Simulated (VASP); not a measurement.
A run of VASP 6.6.1:

File INCAR:

```
ALGO = Normal ; EDIFF = 1E-6
ENCUT = 500 ; GGA = PE
GGA_COMPAT = False ; ISIF = 2
ISMEAR = 0 ; LASPH = True
LCHARG = False ; LREAL = False
LWAVE = False ; NBANDS = 16
NELM = 120 ; PREC = Accurate
SIGMA = 0.15
```

KPOINTS

```
k-points
0
Gamma
  8 8 8
```

File POSCAR:

```
HgTe
1.0
    0.0000000000      3.0771170000      3.0771170000
    3.0771170000      0.0000000000      3.0771170000
    3.0771170000      3.0771170000      0.0000000000
Hg Te
1 1
Direct
    0.0000000000      0.0000000000      0.0000000000
    0.5000000000      0.5000000000      0.4512530723
```

Potentials or basis: VASP PAW PBE potentials, release 64 (Hg, Te).

Run with:

```console
$ cat potpaw_PBE.64/Hg/POTCAR potpaw_PBE.64/Te/POTCAR > POTCAR
$ mpirun -np 1 vasp_std > vasp.out
```

Hardware: 1 thread of Intel(R) Xeon(R) 6975P-C (Granite Rapids) (shared host).

Question: How long does it take, and how much memory?

Answer: It took 26 s on 1 thread of Intel(R) Xeon(R) 6975P-C (Granite Rapids), on a shared host, peak memory 0.23 GiB. Counts: scf iterations 12, k points 95.
